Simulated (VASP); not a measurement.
# InGa3P4 (Amm2) in VASP: notebook, part 2 of 2

VASP 6.6.1. Earlier steps stand in the parts before.

## 4. Single point, r2SCAN (20.30 Å³/atom)

This run uses another cell than the first one, of 20.30 Å³/atom.

POSCAR reads:

```
InGa3P4
1.0
    3.8523172368      0.0000000000      0.0000000000
    0.0000000000      3.8584504732      5.4622568871
    0.0000000000     -3.8584504732      5.4622568871
Ga In P
3 1 4
Direct
    0.0000000000     -0.0003388215     -0.0003388215
    0.5000000000     -0.0000911061      0.5003205666
    0.5000000000      0.5003205666     -0.0000911061
    0.0000000000      0.4993371685      0.4993371685
    0.5000000000      0.1250709927      0.1250709927
    0.0000000000      0.1096614010      0.6300475672
    0.0000000000      0.6300475672      0.1096614010
    0.5000000000      0.6359922317      0.6359922317
```

INCAR.step1 reads:

```
  ALGO = Normal
  EDIFF = 1E-4
  ENCUT = 520
  GGA = PE
  ISMEAR = 0
  LASPH = True
  LCHARG = False
  LREAL = False
  LWAVE = True
  NBANDS = 46
  NELM = 60
  PREC = Accurate
  SIGMA = 0.01
```

INCAR.step2 reads:

```
  ALGO = Normal
  EDIFF = 1E-7
  ENCUT = 520
  ISIF = 2
  ISMEAR = 0
  ISTART = 1
  LASPH = True
  LCHARG = False
  LMIXTAU = True
  LREAL = False
  LWAVE = False
  METAGGA = R2SCAN
  NBANDS = 46
  NELM = 60
  PREC = Accurate
  SIGMA = 0.01
```

KPOINTS reads:

```
k-points
0
Gamma
  6 4 4
```

Potentials or basis: VASP PAW PBE potentials, release 64 (Ga_d, In_d, P).

On the command line:

```sh
> cat potpaw_PBE.64/Ga_d/POTCAR potpaw_PBE.64/In_d/POTCAR potpaw_PBE.64/P/POTCAR > POTCAR
> cp INCAR.step1 INCAR
> mpirun -np 1 vasp_std > vasp.out
> cp INCAR.step2 INCAR
> mpirun -np 1 vasp_std > vasp.out
```

OUTCAR:

```text
EDIFF = 1E-7
   ENCUT = 520
   ISIF = 2
   ISMEAR = 0
   ISTART = 1
   LASPH = True
   LREAL = False
   METAGGA = R2SCAN
   NELM = 60
   PREC = Accurate

 ion  position               nearest neighbor table
   1  0.000  1.000  1.000-   6 2.33   7 2.33   5 2.36   5 2.36
   2  0.500  1.000  0.500-   8 2.30   6 2.33   6 2.33   5 2.37
   3  0.500  0.500  1.000-   8 2.30   7 2.33   7 2.33   5 2.37
   4  0.000  0.499  0.499-   8 2.44   8 2.44   6 2.46   7 2.46
   5  0.500  0.125  0.125-   1 2.36   1 2.36   3 2.37   2 2.37
   6  0.000  0.110  0.630-   2 2.33   2 2.33   1 2.33   4 2.46
   7  0.000  0.630  0.110-   3 2.33   3 2.33   1 2.33   4 2.46
   8  0.500  0.636  0.636-   2 2.30   3 2.30   4 2.44   4 2.44

  LATTYP: Found a base centered orthorhombic cell.
 ALAT       =     7.7169009464
 B/A-ratio  =     1.4156607491
 C/A-ratio  =     0.4992052203

  Lattice vectors:

 A1 = (   0.0000000000,   3.8584504732,  -5.4622568871)
 A2 = (   0.0000000000,   3.8584504732,   5.4622568871)
 A3 = (   3.8523172368,   0.0000000000,   0.0000000000)

Analysis of symmetry for initial positions (statically):
=====================================================================
 Subroutine PRICEL returns:
 Original cell was already a primitive cell.

 Routine SETGRP: Setting up the symmetry group for a
 base centered orthorhombic supercell.

 Subroutine GETGRP returns: Found  4 space group operations
 (whereof  4 operations were pure point group operations)
 out of a pool of  8 trial point group operations.

The static configuration has the point symmetry C_2v.

Analysis of symmetry for dynamics (positions and initial velocities):
=====================================================================
 Subroutine PRICEL returns:
 Original cell was already a primitive cell.

 Routine SETGRP: Setting up the symmetry group for a
 base centered orthorhombic supercell.
[... 134 lines left out ...]
   IALGO  =     38    algorithm
   IMIX   =      4    mixing-type and parameters
     AMIX     =   0.40;   BMIX     =  1.00
     AMIX_MAG =   1.60;   BMIX_MAG =  1.00
  volume/ion in A,a.u.               =      20.30       136.98
  Fermi-wavevector in a.u.,A,eV,Ry     =   1.248360  2.359059 21.203368  1.558404
  Thomas-Fermi vector in A             =   2.382450
   LORBIT       =      0    0 simple, 1 ext, 2 COOP (PROOUT), +10 PAW based schemes
   METAGGA = R2SCAN    functional components
   LHFCALC =     F    Hartree Fock is set to
   AEXX    =    0.0000 exact exchange contribution
   IVDW    =     0    specifies the selected vdW correction
   LEPSILON=     F    determine dielectric tensor
   LRPA    =     F    only Hartree local field effects (RPA)
 non-spin polarized calculation
 Gauss-broadening in eV      SIGMA  =   0.01
  energy-cutoff  :      520.00
  volume of cell :      162.38
 maximum number of plane-waves:      4412
 NGX is ok and might be reduce to    30
   NGX = 15   NGY = 25   NGZ = 25

 number of electron      72.0000020 magnetization

 Free energy of the ion-electron system (eV)
  ---------------------------------------------------
  ext. energy  EPLUGINS =         0.00000000
  ---------------------------------------------------
  free energy    TOTEN  =       -96.26706901 eV

  energy without entropy =      -96.26706901  energy(sigma->0) =      -96.26706901

 E-fermi :   5.4353     XC(G=0): -10.6381

 val. band max:        5.3502030989   @ k =   0.0000   0.0000   0.0000
 cond. band min:       6.8966912943   @ k =   0.5000   0.5000   0.5000
 fundamental gap:      1.5464881954
 Fermi energy:         5.4353060140

 k-point     1 :       0.0000    0.0000    0.0000
  band No.  band energies     occupation
      1     -10.0183      2.00000
      2      -9.9876      2.00000
      3      -9.9784      2.00000
      4      -9.8885      2.00000
      5      -9.8799      2.00000
      6      -9.8708      2.00000
[... 1165 lines left out ...]
     45      11.9351      0.00000
     46      12.0271      0.00000

 [... further k-points ...]
[... 5 lines left out ...]
  --------------------------------------------------------------------------------------
  -------------------------------------------------------------------------------------
  Total        5.8055930      5.8052369      5.7945948      0.0000000      0.0000000      0.0000000
  in kB       57.2822509     57.2787377     57.1737352      0.0000000      0.0000000      0.0000000
  external PRESSURE =      57.2449079 kB  Pullay stress =       0.0000000 kB

 VOLUME and BASIS-vectors are now :
 -----------------------------------------------------------------------------
  energy-cutoff  :      520.00
  volume of cell :      162.38
      direct lattice vectors                 reciprocal lattice vectors
     3.852317237  0.000000000  0.000000000     0.259584021  0.000000000  0.000000000
     0.000000000  3.858450473  5.462256887     0.000000000  0.129585699  0.091537255
     0.000000000 -3.858450473  5.462256887     0.000000000 -0.129585699  0.091537255

 POSITION                                       TOTAL-FORCE (eV/Angst)
 -----------------------------------------------------------------------------------
      0.00000      0.00000     10.92081         0.000000     -0.000000      0.055816
      1.92616      1.92764      8.19464         0.000000      0.092031     -0.003279
      1.92616     -1.92764      8.19464         0.000000     -0.092031     -0.003279
      0.00000      0.00000      5.45502         0.000000     -0.000000     -0.054813
      1.92616      0.00000      1.36634         0.000000     -0.000000      0.001371
      0.00000     -2.00788      4.04048         0.000000     -0.047862     -0.030567
      0.00000      2.00788      4.04048         0.000000      0.047862     -0.030567
      1.92616      0.00000      6.94791         0.000000     -0.000000      0.065316
 -----------------------------------------------------------------------------------
    total drift:                                0.000000      0.000000     -0.017229

  FREE ENERGIE OF THE ION-ELECTRON SYSTEM (eV)
  ---------------------------------------------------
  free  energy   TOTEN  =       -96.2670690107 eV

  energy  without entropy=      -96.2670690107  energy(sigma->0) =      -96.26706901
```

OUTCAR.step1:

```text
EDIFF = 1E-4
   ENCUT = 520
   GGA = PE
   ISMEAR = 0
[... 1423 lines left out ...]
      1.92616      0.00000      1.36634         0.000000     -0.000000      0.004215
      0.00000     -2.00788      4.04048         0.000000     -0.051809     -0.033837
      0.00000      2.00788      4.04048         0.000000      0.051809     -0.033837
      1.92616      0.00000      6.94791         0.000000     -0.000000      0.062184
 -----------------------------------------------------------------------------------
    total drift:                                0.000000      0.000000     -0.000876

  FREE ENERGIE OF THE ION-ELECTRON SYSTEM (eV)
  ---------------------------------------------------
  free  energy   TOTEN  =       -35.2154889435 eV

  energy  without entropy=      -35.2154889435  energy(sigma->0) =      -35.21548894
```

OSZICAR.step1:

```text
N       E                     dE             d eps       ncg     rms          rms(c)
DAV:   1     0.665126668213E+03    0.66513E+03   -0.33087E+04  2838   0.225E+03
DAV:   2     0.779830384696E+02   -0.58714E+03   -0.56558E+03  2668   0.587E+02
DAV:   3    -0.293420740064E+02   -0.10733E+03   -0.10363E+03  2942   0.193E+02
DAV:   4    -0.362964616287E+02   -0.69544E+01   -0.69015E+01  3306   0.486E+01
DAV:   5    -0.365526852681E+02   -0.25622E+00   -0.25589E+00  3738   0.950E+00    0.107E+01
DAV:   6    -0.353250851430E+02    0.12276E+01   -0.23079E+00  3840   0.170E+01    0.629E+00
DAV:   7    -0.352163773712E+02    0.10871E+00   -0.12551E+00  3596   0.504E+00    0.228E+00
DAV:   8    -0.352159195584E+02    0.45781E-03   -0.22140E-01  3530   0.472E+00    0.820E-01
DAV:   9    -0.352147243974E+02    0.11952E-02   -0.30378E-02  3644   0.246E+00    0.335E-01
DAV:  10    -0.352152424257E+02   -0.51803E-03   -0.47767E-03  3702   0.574E-01    0.275E-01
DAV:  11    -0.352154891220E+02   -0.24670E-03   -0.51062E-04  2880   0.165E-01    0.859E-02
DAV:  12    -0.352154889435E+02    0.17849E-06   -0.13105E-04  1752   0.135E-01
   1 F= -.35215489E+02 E0= -.35215489E+02  d E =-.779374E-19
```

Wall time 14 min (1 thread of Intel Xeon Platinum 8375C at 2.90GHz (Ice Lake), shared host); peak memory 0.4 GiB.

What came out:

```
Free energy            : -96.2671 eV
Pressure               : 5.7 GPa
Largest force          : 0.092 eV/Å
Band gap on the k mesh : 1.55 eV (least direct gap 1.66 eV)
```

Forces on the atoms (eV/Å):
```
Ga   0.000  0.000  0.056
Ga   0.000  0.092 -0.003
Ga   0.000 -0.092 -0.003
In   0.000  0.000 -0.055
P    0.000  0.000  0.001
P    0.000 -0.048 -0.031
P    0.000  0.048 -0.031
P    0.000  0.000  0.065
```

Levels at points of the mesh, in eV from the valence-band top:
```
           k point  band 34  band 35  band 36  band 37  band 38  band 39
(0.00, 0.00, 0.00)    -0.11    -0.10     0.00     1.66     1.88     1.89
(0.50, 0.00, 0.00)    -3.53    -1.61    -1.21     3.12     3.79     4.77
(0.00, 0.50, 0.00)    -1.01    -0.65    -0.52     2.17     2.43     2.49
(0.50, 0.50, 0.00)    -2.44    -2.24    -1.98     2.38     2.39     2.86
(0.00, 0.50, 0.50)    -1.68    -1.60    -1.02     2.24     2.34     3.14
(0.50, 0.50, 0.50)    -1.31    -1.25    -1.09     1.55     1.73     1.80
```

Caveat: the cell stands under pressure; the PAW data sets were made with another functional, which shifts forces and pressure a little; spin-orbit coupling is left out, which moves the levels of the heavy elements. A k mesh can miss the band edges.

## 5. The runs side by side

| level | cell | gap on the mesh (eV) | pressure (GPa) | largest force (eV/Å) |
| --- | --- | --- | --- | --- |
| PBE | a = 4.012, b = 6.960, c = 6.960 Å, angles 70.5, 90.0, 90.0°, 8 atoms, atomic positions A | 0.70 | -2.0 | 0.04 |
| PBE | a = 4.050, b = 7.027, c = 7.027 Å, angles 70.5, 90.0, 90.0°, 8 atoms, atomic positions A | 0.52 | -3.6 | 0.07 |
| r2SCAN | a = 3.852, b = 6.688, c = 6.688 Å, angles 70.5, 90.0, 90.0°, 8 atoms, atomic positions B | 1.55 | 5.7 | 0.09 |

Alike in all rows: task single point; potentials or basis VASP PAW PBE potentials, release 64 (Ga_d, In_d, P); no spin polarisation; k mesh 6 × 4 × 4; cutoff (eV) 520; smearing gaussian 0.01 eV.

Caveats: spin-orbit coupling is left out, which moves the levels of the heavy elements; semilocal functionals underestimate gaps, and a narrow one can read as zero (at least some runs); the cell stands under tension (at least some runs); the cell stands under pressure (at least some runs); the PAW data sets were made with another functional, which shifts forces and pressure a little (at least some runs).

Absolute energies hang on the potentials; compare differences alone.
